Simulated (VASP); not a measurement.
# GaN (I-4m2) in VASP: notebook

The runs below take GaN through single point, with PBE.

Everything below comes from runs of VASP 6.6.1. Logs are shortened: lines on timing, memory, paths and dates and some standing lists are left out, and cuts for length are marked.

## 1. The cell of the first run

Symmetry: I-4m2, No. 119, tetragonal system. The conventional cell has a = 3.180 Å, b = 3.180 Å, c = 4.633 Å, α = 90.00°, β = 90.00°, γ = 90.00°. Ga (site symmetry -4m2) has 4 N at 1.97 Å within 2.6 Å. N (site symmetry -4m2) has 4 Ga at 1.97 Å within 2.6 Å.

## 2. Single point, PBE (uniaxial z strain +3.0%)

INCAR

```
SYSTEM = GaN
PREC = Accurate
ENCUT = 520
EDIFF = 1E-6
ISMEAR = 0
SIGMA = 0.01
LREAL = .False.
LASPH = .True.
NELM = 100
ALGO = Normal
ISIF = 2
LWAVE = .False.
LCHARG = .True.
GGA = PE
LELF = .True.
LVHAR = .True.
NBANDS = 16
```

KPOINTS

```
regular mesh
0
Gamma
  6 6 6
  0 0 0
```

POSCAR

```
GaN
1.0
    0.0000000000      2.2489525411      2.3164211173
    2.2489525411      0.0000000000      2.3164211173
    2.2489525411      2.2489525411      0.0000000000
Ga N
1 1
Direct
    0.0000000000      0.0000000000      0.0000000000
    0.2500000000      0.2500000000      0.2500000000
```

Potentials or basis: VASP PAW PBE potentials, release 64 (Ga_d, N).

Started as:

```sh
> cat potpaw_PBE.64/Ga_d/POTCAR potpaw_PBE.64/N/POTCAR > POTCAR
> mpirun -np 1 vasp_std > vasp.out
```

OUTCAR:

```text
SYSTEM = GaN
   PREC = Accurate
   ENCUT = 520
   EDIFF = 1E-6
   ISMEAR = 0
   LREAL = .False.
   LASPH = .True.
   NELM = 100
   ISIF = 2
   GGA = PE

 ion  position               nearest neighbor table
   1  0.000  0.000  0.000-   2 1.97   2 1.97   2 1.97   2 1.97
   2  0.250  0.250  0.250-   1 1.97   1 1.97   1 1.97   1 1.97

  LATTYP: Found a body centered tetragonal cell.
 ALAT       =     3.1804991848
 C/A-ratio  =     1.4566399692

  Lattice vectors:

 A1 = (  -2.2489525411,   0.0000000000,   2.3164211173)
 A2 = (   2.2489525411,   0.0000000000,   2.3164211173)
 A3 = (   0.0000000000,   2.2489525411,  -2.3164211173)

Analysis of symmetry for initial positions (statically):
=====================================================================
 Subroutine PRICEL returns:
 Original cell was already a primitive cell.

 Routine SETGRP: Setting up the symmetry group for a
 body centered tetragonal supercell.

 Subroutine GETGRP returns: Found  8 space group operations
 (whereof  8 operations were pure point group operations)
 out of a pool of 16 trial point group operations.

The static configuration has the point symmetry D_2d.

Analysis of symmetry for dynamics (positions and initial velocities):
=====================================================================
 Subroutine PRICEL returns:
 Original cell was already a primitive cell.

 Routine SETGRP: Setting up the symmetry group for a
 body centered tetragonal supercell.

 Subroutine GETGRP returns: Found  8 space group operations
 (whereof  8 operations were pure point group operations)
 out of a pool of 16 trial point group operations.

The dynamic configuration has the point symmetry D_2d.

 Subroutine INISYM returns: Found  8 space group operations
 (whereof  8 operations are pure point group operations),
 and found     1 'primitive' translations

----------------------------------------------------------------------------------------

                                     Primitive cell

  volume of cell :      23.4319

  direct lattice vectors                    reciprocal lattice vectors
     0.000000000  2.248952541  2.316421117    -0.222325723  0.222325723  0.215850217
     2.248952541  0.000000000  2.316421117     0.222325723 -0.222325723  0.215850217
     2.248952541  2.248952541  0.000000000     0.222325723  0.222325723 -0.215850217

  length of vectors
     3.228559172  3.228559172  3.180499185     0.381377464  0.381377464  0.381377464

  position of ions in fractional coordinates (direct lattice)
     0.000000000  0.000000000  0.000000000
     0.250000000  0.250000000  0.250000000

[... 78 lines left out ...]
   EDIFFG = 0.1E-04   stopping-criterion for IOM
   NSW    =      0    number of steps for IOM
   IBRION =     -1    ionic relax: 0-MD 1-quasi-New 2-CG
   NFREE  =      0    steps in history (QN), initial steepest desc. (CG)
   ISIF   =      2    stress and relaxation
   ISYM   =      2    0-nonsym 1-usesym 2-fastsym
   POTIM  = 0.5000    time-step for ionic-motion
   TEBEG  =    0.0;   TEEND  =   0.0 temperature during run
   PSTRESS=    0.0 pullay stress
   NELECT =      18.0000    total number of electrons
   NUPDOWN=      -1.0000    fix difference up-down
   EMIN   =  10.00;   EMAX   =-10.00  energy-range for DOS
   EFERMI =   0.00;   METHOD = LEGACY
   ISMEAR =     0;   SIGMA  =   0.01  broadening in eV -4-tet -1-fermi 0-gaus
   EFERMI_NEDOS =   21; number of points for ismear=-14 and -15
   IALGO  =     38    algorithm
   IMIX   =      4    mixing-type and parameters
     AMIX     =   0.40;   BMIX     =  1.00
     AMIX_MAG =   1.60;   BMIX_MAG =  1.00
  volume/ion in A,a.u.               =      11.72        79.06
  Fermi-wavevector in a.u.,A,eV,Ry     =   1.499327  2.833317 30.585636  2.247981
  Thomas-Fermi vector in A             =   2.610971
   LORBIT       =      0    0 simple, 1 ext, 2 COOP (PROOUT), +10 PAW based schemes
   GGA     = PE    functional components
   LHFCALC =     F    Hartree Fock is set to
   AEXX    =    0.0000 exact exchange contribution
   IVDW    =     0    specifies the selected vdW correction
   LEPSILON=     F    determine dielectric tensor
   LRPA    =     F    only Hartree local field effects (RPA)
 non-spin polarized calculation
 Gauss-broadening in eV      SIGMA  =   0.01
  energy-cutoff  :      520.00
  volume of cell :       23.43
 maximum number of plane-waves:       640
   NGX = 13   NGY = 13   NGZ = 11

 number of electron      17.9999993 magnetization

 Free energy of the ion-electron system (eV)
  ---------------------------------------------------
  ext. energy  EPLUGINS =         0.00000000
  ---------------------------------------------------
  free energy    TOTEN  =       -12.14312271 eV

  energy without entropy =      -12.14312271  energy(sigma->0) =      -12.14312271

 E-fermi :   5.1276     XC(G=0): -11.5416

 val. band max:        5.0818640998   @ k =   0.0000   0.0000   0.0000
 cond. band min:       6.6015451758   @ k =   0.0000   0.0000   0.0000
 fundamental gap:      1.5196810760
 Fermi energy:         5.1275527644

 k-point     1 :       0.0000    0.0000    0.0000
  band No.  band energies     occupation
      1     -10.7012      2.00000
      2      -8.4182      2.00000
      3      -8.3866      2.00000
      4      -8.3866      2.00000
      5      -8.1019      2.00000
      6      -8.1015      2.00000
[... 433 lines left out ...]
      3      -8.1712      2.00000
      4      -8.1594      2.00000
      5      -8.0407      2.00000
      6      -6.5368      2.00000
[... 8 lines left out ...]
     15      26.8240      0.00000
     16      27.1926      0.00000

 [... further k-points ...]

------------------------ aborting loop because EDIFF is reached ----------------------------------------

  FORCE on cell =-STRESS in cart. coord.  units (eV):
  Direction    XX          YY          ZZ          XY          YZ          ZX
  --------------------------------------------------------------------------------------
  -------------------------------------------------------------------------------------
  Total        0.2899138      0.2899138     -0.2768231      0.0000000     -0.0000000      0.0000000
  in kB       19.8230907     19.8230907    -18.9280007      0.0000000     -0.0000000      0.0000000
  external PRESSURE =       6.9060602 kB  Pullay stress =       0.0000000 kB

 VOLUME and BASIS-vectors are now :
 -----------------------------------------------------------------------------
  energy-cutoff  :      520.00
  volume of cell :       23.43
      direct lattice vectors                 reciprocal lattice vectors
     0.000000000  2.248952541  2.316421117    -0.222325723  0.222325723  0.215850217
     2.248952541  0.000000000  2.316421117     0.222325723 -0.222325723  0.215850217
     2.248952541  2.248952541  0.000000000     0.222325723  0.222325723 -0.215850217

 POSITION                                       TOTAL-FORCE (eV/Angst)
 -----------------------------------------------------------------------------------
      0.00000      0.00000      0.00000        -0.000000     -0.000000     -0.000000
      1.12448      1.12448      1.15821         0.000000      0.000000      0.000000
 -----------------------------------------------------------------------------------
    total drift:                                0.000001      0.000001      0.000002

  FREE ENERGIE OF THE ION-ELECTRON SYSTEM (eV)
  ---------------------------------------------------
  free  energy   TOTEN  =       -12.1431227132 eV

  energy  without entropy=      -12.1431227132  energy(sigma->0) =      -12.14312271
```

stdout:

```text
POSCAR found type information on POSCAR GaN
 POSCAR found :  2 types and       2 ions
 scaLAPACK will be used
 LDA part: xc-table for (Slater+PW92), standard interpolation
 POSCAR, INCAR and KPOINTS ok, starting setup
 FFT: planning ... GRIDC
 FFT: planning ... GRID_SOFT
 FFT: planning ... GRID
 WAVECAR not read
 entering main loop
```

Run time: 18 s. Hardware: 1 thread of Intel Xeon 8259CL, shared host; peak memory 0.14 GiB.

What came out:

- Free energy: -12.1431 eV
- Pressure: 0.7 GPa
- Band gap on the k mesh: 1.52 eV

Caveat: the cell differs from its parent crystal (uniaxial z strain +3.0%); the structure was generated, so it needn't be the stable form of GaN.

## 3. Single point, PBE (uniaxial z strain +4.0%)

INCAR

```
PREC = Accurate
ENCUT = 520
EDIFF = 1E-7
ISMEAR = 0
SIGMA = 0.01
LREAL = F
LASPH = T
NELM = 60
ALGO = Normal
ISIF = 2
LWAVE = F
LCHARG = T
GGA = PE
LELF = T
LVHAR = T
NBANDS = 16
```

KPOINTS

```
regular mesh
0
Gamma
  6 6 6
```

POSCAR

```
GaN
1.0
    0.0000000000      2.2489525411      2.3389106427
    2.2489525411      0.0000000000      2.3389106427
    2.2489525411      2.2489525411      0.0000000000
Ga N
1 1
Direct
    0.0000000000      0.0000000000      0.0000000000
    0.2500000000      0.2500000000      0.2500000000
```

Potentials or basis: VASP PAW PBE potentials, release 64 (Ga_d, N).

Started as:

```sh
> cat potpaw_PBE.64/Ga_d/POTCAR potpaw_PBE.64/N/POTCAR > POTCAR
> mpirun -np 1 vasp_std > vasp.out
```

OUTCAR:

```text
PREC = Accurate
   ENCUT = 520
   EDIFF = 1E-7
   ISMEAR = 0
   LREAL = F
   LASPH = T
   NELM = 60
   ISIF = 2
   GGA = PE

 ion  position               nearest neighbor table
   1  0.000  0.000  0.000-   2 1.97   2 1.97   2 1.97   2 1.97
   2  0.250  0.250  0.250-   1 1.97   1 1.97   1 1.97   1 1.97

  LATTYP: Found a body centered tetragonal cell.
 ALAT       =     3.1804991848
 C/A-ratio  =     1.4707821048

  Lattice vectors:

 A1 = (  -2.2489525411,   0.0000000000,   2.3389106427)
 A2 = (   2.2489525411,   0.0000000000,   2.3389106427)
 A3 = (   0.0000000000,   2.2489525411,  -2.3389106427)

Analysis of symmetry for initial positions (statically):
=====================================================================
 Subroutine PRICEL returns:
 Original cell was already a primitive cell.

 Routine SETGRP: Setting up the symmetry group for a
 body centered tetragonal supercell.

 Subroutine GETGRP returns: Found  8 space group operations
 (whereof  8 operations were pure point group operations)
 out of a pool of 16 trial point group operations.

[... 161 lines left out ...]

 E-fermi :   5.0389     XC(G=0): -11.4911

 val. band max:        4.9965715205   @ k =   0.0000   0.0000   0.0000
 cond. band min:       6.4347878709   @ k =   0.0000   0.0000   0.0000
 fundamental gap:      1.4382163504
 Fermi energy:         5.0389039997

 k-point     1 :       0.0000    0.0000    0.0000
  band No.  band energies     occupation
      1     -10.7219      2.00000
      2      -8.5222      2.00000
      3      -8.4806      2.00000
      4      -8.4806      2.00000
      5      -8.2094      2.00000
      6      -8.2080      2.00000
[... 433 lines left out ...]
      3      -8.2779      2.00000
      4      -8.2635      2.00000
      5      -8.1480      2.00000
      6      -6.6278      2.00000
[... 8 lines left out ...]
     15      26.4395      0.00000
     16      26.9101      0.00000

 [... further k-points ...]

------------------------ aborting loop because EDIFF is reached ----------------------------------------

  FORCE on cell =-STRESS in cart. coord.  units (eV):
  Direction    XX          YY          ZZ          XY          YZ          ZX
  --------------------------------------------------------------------------------------
  -------------------------------------------------------------------------------------
  Total        0.1099363      0.1099363     -0.6691953      0.0000000     -0.0000000      0.0000000
  in kB        7.4447044      7.4447044    -45.3168049      0.0000000     -0.0000000      0.0000000
  external PRESSURE =     -10.1424654 kB  Pullay stress =       0.0000000 kB

 VOLUME and BASIS-vectors are now :
 -----------------------------------------------------------------------------
  energy-cutoff  :      520.00
  volume of cell :       23.66
      direct lattice vectors                 reciprocal lattice vectors
     0.000000000  2.248952541  2.338910643    -0.222325723  0.222325723  0.213774734
     2.248952541  0.000000000  2.338910643     0.222325723 -0.222325723  0.213774734
     2.248952541  2.248952541  0.000000000     0.222325723  0.222325723 -0.213774734

 POSITION                                       TOTAL-FORCE (eV/Angst)
 -----------------------------------------------------------------------------------
      0.00000      0.00000      0.00000        -0.000000     -0.000000     -0.000000
      1.12448      1.12448      1.16946         0.000000      0.000000      0.000000
 -----------------------------------------------------------------------------------
    total drift:                                0.000001      0.000001      0.000002

  FREE ENERGIE OF THE ION-ELECTRON SYSTEM (eV)
  ---------------------------------------------------
  free  energy   TOTEN  =       -12.1386942139 eV

  energy  without entropy=      -12.1386942139  energy(sigma->0) =      -12.13869421
```

OSZICAR:

```text
N       E                     dE             d eps       ncg     rms          rms(c)
DAV:   1     0.842842433619E+02    0.84284E+02   -0.93676E+03  1064   0.200E+03
DAV:   2    -0.823439930552E+01   -0.92519E+02   -0.84784E+02  1136   0.329E+02
DAV:   3    -0.140257620783E+02   -0.57914E+01   -0.57736E+01  1096   0.705E+01
DAV:   4    -0.140911150554E+02   -0.65353E-01   -0.65347E-01  1256   0.814E+00
DAV:   5    -0.140919040683E+02   -0.78901E-03   -0.78901E-03  1120   0.764E-01    0.761E+00
DAV:   6    -0.121422278166E+02    0.19497E+01   -0.49790E+00  1448   0.387E+01    0.269E+00
DAV:   7    -0.121465827691E+02   -0.43550E-02   -0.30187E-01  1056   0.667E+00    0.175E+00
DAV:   8    -0.121427908524E+02    0.37919E-02   -0.63806E-02  1096   0.316E+00    0.832E-01
DAV:   9    -0.121383707963E+02    0.44201E-02   -0.13656E-02  1440   0.254E+00    0.223E-01
DAV:  10    -0.121387768642E+02   -0.40607E-03   -0.14024E-03  1128   0.476E-01    0.118E-01
DAV:  11    -0.121386897510E+02    0.87113E-04   -0.24109E-04  1440   0.243E-01    0.852E-03
DAV:  12    -0.121386944627E+02   -0.47116E-05   -0.27867E-05  1072   0.469E-02    0.771E-03
DAV:  13    -0.121386942909E+02    0.17182E-06   -0.54609E-07  1248   0.126E-02    0.239E-03
DAV:  14    -0.121386942139E+02    0.76981E-07   -0.44882E-08   848   0.261E-03
   1 F= -.12138694E+02 E0= -.12138694E+02  d E =-.861400E-12
```

stdout:

```text
POSCAR found type information on POSCAR GaN
 POSCAR found :  2 types and       2 ions
 scaLAPACK will be used
 LDA part: xc-table for (Slater+PW92), standard interpolation
 POSCAR, INCAR and KPOINTS ok, starting setup
 FFT: planning ... GRIDC
 FFT: planning ... GRID_SOFT
 FFT: planning ... GRID
 WAVECAR not read
 entering main loop
```

Run time: 20 s. Hardware: 1 thread of Intel Xeon 8259CL, shared host; peak memory 0.14 GiB.

What came out:

* Free energy: -12.1387 eV
* Pressure: -1.0 GPa
* Band gap on the k mesh: 1.44 eV

Stress tensor (GPa, compression positive):
```
 0.74  0.00  0.00
 0.00  0.74  0.00
 0.00  0.00 -4.53
```

Caveat: the cell differs from its parent crystal (uniaxial z strain +4.0%); the stress differs along the axes, from -5 to 1 GPa; the structure was generated, so it needn't be the stable form of GaN.
